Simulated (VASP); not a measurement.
# Al3C: single point with PBE

System: Al3C, a slab with vacuum.

```xyz
4
Lattice="2.8568 0.0000 0.0000 0.0000 2.8568 0.0000 0.0000 0.0000 19.6747" Properties=species:S:1:pos:R:3 pbc="T T T"
Al    1.4284    1.4284    4.0000
Al    0.0000    0.0000    6.0848
Al    1.4284    1.4284    8.1747
C     1.4284    1.4284   10.1352
```

```
Program                : VASP 6.6.1
Task                   : single point
Functional             : PBE
Potentials or basis    : VASP PAW PBE potentials, release 64 (Al, C)
Cutoff                 : 520 eV
k mesh                 : 9 × 9 × 1
Occupations            : gaussian, width 0.1 eV
Spin                   : no spin polarisation
Dipole correction      : yes
Further INCAR settings : ALGO = Normal; EDIFF = 1e-06; NBANDS = 14; NELMDL = -8
```

```
Largest force          : 0.111 eV/Å
Band gap on the k mesh : zero (an odd number of electrons rules out a gap without spin polarisation)
```

Forces on the atoms (eV/Å):
```
Al   0.000  0.000  0.013
Al   0.000  0.000  0.085
Al   0.000  0.000 -0.111
C    0.000  0.000  0.013
```

Levels at points of the mesh, in eV from the Fermi level:
```tsv
k point	band 3	band 4	band 5	band 6	band 7	band 8	band 9	band 10	band 11	band 12
(0.00, 0.00, 0.00)	-7.68	-4.34	-1.87	0.91	2.52	2.52	3.61	5.22	6.05	6.40
```

Wall time 39 s on 1 thread of Intel Xeon 8481C, with other jobs on the host, peak memory 0.27 GiB.
